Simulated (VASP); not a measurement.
Input of a VASP 6.6.1 run:

File INCAR:

```
SYSTEM = LiMg
PREC = Accurate
ENCUT = 750
EDIFF = 1E-6
ISMEAR = 0
SIGMA = 0.05
LREAL = .FALSE.
LASPH = .TRUE.
NELM = 120
ALGO = Normal
ISIF = 2
LWAVE = .FALSE.
LCHARG = .TRUE.
LELF = .TRUE.
LVHAR = .TRUE.
NBANDS = 10
GGA_COMPAT = .FALSE.
```

The input KPOINTS:

```
regular mesh
0
G
  10 10 10
  0 0 0
```

POSCAR

```
LiMg
1.0
    3.3781850000      0.0000000000      0.0000000000
    0.0000000000      3.3781850000      0.0000000000
    0.0000000000      0.0000000000      3.5526100000
Li Mg
1 1
Direct
   -0.0062799193     -0.0257358577      0.0125608598
    0.5000000000      0.5000000000      0.5000000000
```

Potentials or basis: VASP PAW LDA potentials, release 64 (Li_sv, Mg).

Run with:

```sh
$ cat potpaw_LDA.64/Li_sv/POTCAR potpaw_LDA.64/Mg/POTCAR > POTCAR
$ mpirun -np 1 vasp_std > vasp.out
```

What does it give for the band gap on the k mesh?

Zero (an odd number of electrons rules out a gap without spin polarisation).

Predict the pressure.

-1.9 GPa.

Forces in eV/Å, atoms in the order of the input:
```
Li   0.039  0.156 -0.084
Mg  -0.039 -0.156  0.084
```

Time and hardware: the LDA single point behind this (2 atoms in its input) took 89 s (wall time) on one MPI rank of Intel Xeon 6975P-C (Granite Rapids). The host was shared, so the time is rough.
